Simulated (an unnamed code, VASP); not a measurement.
# Ti3Al in VASP and in the unnamed code

File INCAR:

```
SYSTEM = Ti3Al
PREC = Accurate
ENCUT = 520
EDIFF = 1E-6
ISMEAR = 0
SIGMA = 0.15
LREAL = .False.
LASPH = .True.
NELM = 60
ALGO = Fast
ISIF = 2
LWAVE = .False.
LCHARG = .False.
GGA = PE
NBANDS = 28
```

KPOINTS

```
Automatic mesh
0
Gamma
  15 15 6
  0 0 0
```

Contents of POSCAR:

```
Ti3Al
1.0
    2.9297375378      0.0000000000      0.0000000000
   -1.4648687689      2.5372271341      0.0000000000
    0.0000000000      0.0000000000      9.2315308735
Ti Al
3 1
Direct
    0.5290886857      0.2889147638      0.0000000000
    0.3767719055      0.6806912891      0.7504575700
    0.3767719055      0.6806912891      0.2495424300
    0.7566132408      0.3623735775      0.5000000000
```

Input for the unnamed code:

```yaml
crystal:
  lattice:
    - [2.9297375378, 0.0, 0.0]
    - [-1.4648687689, 2.5372271341, 0.0]
    - [0.0, 0.0, 9.2315308735]
  atoms:
    - { symbol: Ti, position: [0.5290886857, 0.2889147638, 0.0] }
    - { symbol: Ti, position: [0.3767719055, 0.6806912891, 0.75045757] }
    - { symbol: Ti, position: [0.3767719055, 0.6806912891, 0.24954243] }
    - { symbol: Al, position: [0.7566132408, 0.3623735775, 0.5] }
basis:
  ecutwfc: 520.0
kpoints:
  mp_grid: { grid: [15, 15, 6] }
hamiltonian:
  xc: pbe
  pseudopotentials: { kind: paw, paw: { folder: soft_1 } }
scf:
  occupations: { method: gaussian, width: 0.15 }
output:
  forces: true
  stress: true
  eigenvalues: true
```

Change from the starting cell: mode 4 frozen in at -0.338 Å and mode 5 at -0.113 Å (largest displacements).

Alike in both runs: task single point; functional PBE; k mesh 15 × 15 × 6; occupations gaussian, width 0.15 eV; no spin polarisation.

|  | VASP | unnamed code |
| --- | --- | --- |
| version | VASP 6.6.1 | unnamed code |
| potentials or method | VASP PAW PBE potentials, release 64 (Ti_sv, Al) | scalar-relativistic, plane waves, PAW |
| plane-wave cutoff (eV) | 520 | 520 |
| valence electrons in the cell | 39 | 39 |

|  | VASP | unnamed code | unnamed code less VASP |
| --- | --- | --- | --- |
| gap on the k mesh at the Fermi level (eV) | none | none | - |
| pressure (GPa) | -0.3 | -0.2 | +0.09 |
| traceless stress, the component that is largest in VASP (GPa) | -1.21 | -1.24 | -0.028 |
| rms of the force components (eV/Å) | 0.167 | 0.167 | +0.0006 |

Atom by atom the forces differ by 0.003 eV/Å (rms over components). A gap of «none» marks a metal or a gap that the smearing closes.

How long it took:

- unnamed code: 73 s of wall time on 2 threads of an Arm Neoverse N1, started by `dft run input.yaml --threads 2 --pin off --max-ram 4096MiB --backend cpu --events-out ev --progress --plain --runs-dir out`.

Each run was timed once on a host shared with other jobs, which can slow it. A time includes anything else that the run computed. The unnamed code was a development build.
